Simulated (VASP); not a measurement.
Y:

```xyz
1
Lattice="2.0499 -3.1519 0.0000 2.0499 3.1519 0.0000 0.0000 0.0000 5.6558" Properties=species:S:1:pos:R:3 pbc="T T T"
Y     0.0000    0.0000    0.0000
```

The cell was generated, and may not be a known phase.

| Property | Result |
| --- | --- |
| Program | VASP 6.6.1 |
| Task | relaxation of cell and atoms |
| Functional | PBE |
| Potentials or basis | VASP PAW PBE potentials, release 64 (Y_sv) |
| Cutoff | 600 eV |
| k mesh | 6 × 6 × 4 |
| Occupations | gaussian, width 0.1 eV |
| Spin | no spin polarisation |

At the start: pressure -4.4 GPa; volume 73.09 Å³/atom.

**Question.** How do energy, volume and symmetry change on relaxing?

**Answer.** Over 19 steps the energy falls by 1207.6 meV/atom and the volume is 32.93 Å³/atom (-54.9 %); space group Cmmm (No. 65, to 0.1 Å) before, P6/mmm (No. 191, to 0.1 Å).

Step by step:
```tsv
step	energy change (eV)	largest force (eV/Å)	pressure (GPa)	volume (Å³)
1	0.0000	0.0000	-4.44	73.09
2	-0.4296	0.0000	-1.94	53.65
3	-0.4511	0.0000	-0.81	50.08
4	-0.7336	0.0000	-0.67	42.98
5	-0.4057	0.0000	22.79	23.00
6	-0.9277	0.0000	0.28	37.74
7	-1.0407	0.0000	6.22	28.54
8	-1.0539	0.0000	2.07	33.01
9	-1.0687	0.0000	2.64	31.84
10	-1.1792	0.0000	1.83	31.43
11	-1.1903	0.0000	1.58	31.60
12	-1.2055	0.0000	-0.45	33.37
13	-1.2055	0.0000	-0.34	33.27
14	-1.2072	0.0000	-0.01	32.95
15	-1.2074	0.0000	0.13	32.80
16	-1.2074	0.0000	0.20	32.75
17	-1.2074	0.0000	0.21	32.77
18	-1.2074	0.0000	0.14	32.79
19	-1.2076	0.0000	0.04	32.93
```

Final structure:
```yaml
crystal:
  lattice:
    - [1.71367, -2.99241, 0.00000]
    - [1.71367, 2.99241, 0.00000]
    - [0.00000, 0.00000, 3.21127]
  atoms:
    - { symbol: Y, position: [0.00000, 0.00000, 0.00000] }
```

Caveat: the volume moved by over 15 % at a fixed basis, so the end points are rough.

The PBE cell relaxation behind this needed 3 min (wall time) on one MPI rank of Intel Xeon 6975P-C (Granite Rapids). The command was `mpirun -np 1 vasp_std > vasp.out`. The host was shared with other jobs, which can slow a run.
